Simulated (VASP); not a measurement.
Runs of VASP 6.6.1 on AgCl. The structure is that of space group Pm-3m (No. 221), or close to it. The cells are those of the table. 

```tsv
cell	gap on the mesh (eV)	pressure (GPa)
a = 3.376 Å, 2 atoms	0.46	(b)
a = 3.422 Å, 2 atoms	0.44	-4.3
a = 3.445 Å, 2 atoms	0.44	(a)
a = 3.364 Å, 2 atoms	0.47	-1.9
```

Alike in all rows: task electric field gradients; level PBEsol; potentials or basis VASP PAW PBE potentials, release 64 (Ag, Cl); no spin polarisation; k mesh 9 × 9 × 9; cutoff (eV) 520; smearing fermi-dirac 0.01 eV.

Problem. Fill in the values left out.

Solution. (a) -5.1; (b) -2.4.

Caveats: semilocal functionals underestimate gaps, and a narrow one can read as zero; the PAW data sets were made with another functional, which shifts forces and pressure a little; an odd mesh through Γ misses points on the zone boundary, where band edges can lie; the cell stands under tension (at least some runs).

A k mesh can miss the band edges, and the runs leave out spin-orbit coupling on Ag.

Time and hardware: 3 timed runs behind this (inputs of 2 atoms) took 8.6 to 9.9 s of wall time each, on one MPI rank of Intel Xeon 6975P-C (Granite Rapids). Launch command: `mpirun -np 1 vasp_std > vasp.out`. The hosts were shared with other jobs, which can slow a run.
